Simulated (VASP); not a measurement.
The system is Si6C.

```
Si C
1.0
     4.66715    0.00000    0.00000
     0.00000    4.66715    0.00000
     0.00000    0.00000    4.66715
Si C
6 1
Direct
  0.00000 0.50000 0.50000
  0.50000 0.00000 0.50000
  0.50000 0.50000 0.00000
  0.50000 0.00000 0.00000
  0.00000 0.50000 0.00000
  0.00000 0.00000 0.50000
  0.50000 0.50000 0.50000
```

The cell was generated, and may not be a known phase.

- Program: VASP 6.6.1
- Task: relaxation of cell and atoms
- Functional: PBE
- Potentials or basis: VASP PAW PBE potentials, release 64 (Si, C)
- Cutoff: 600 eV
- k mesh: 4 × 4 × 4
- Occupations: gaussian, width 0.2 eV
- Spin: no spin polarisation

At the start: pressure 3.5 GPa; volume 14.52 Å³/atom.

Task: How do energy, volume and symmetry change on relaxing?

Result: Over 3 steps the energy falls by 4.6 meV/atom and the volume is 14.95 Å³/atom (+3.0 %); space group Pm-3m (No. 221, to 0.1 Å) before and after.

Step by step:
```tsv
step	energy change (eV)	largest force (eV/Å)	pressure (GPa)	volume (Å³)
1	0.0000	0.0000	3.49	101.66
2	-0.0227	0.0000	-1.71	106.39
3	-0.0319	0.0000	0.00	104.68
```

Final structure:
```
Si C
1.0
     4.71292    0.00000    0.00000
     0.00000    4.71292    0.00000
     0.00000    0.00000    4.71292
Si C
6 1
Cartesian
  0.0000 2.3565 2.3565
  2.3565 0.0000 2.3565
  2.3565 2.3565 0.0000
  2.3565 0.0000 0.0000
  0.0000 2.3565 0.0000
  0.0000 0.0000 2.3565
  2.3565 2.3565 2.3565
```

Time and hardware: the PBE cell relaxation behind this (7 atoms in its input) took 64 s on one MPI rank of Intel Xeon (Emerald Rapids). Launch command: `mpirun -np 1 vasp_std > vasp.out`. The host was shared, so the time is rough.
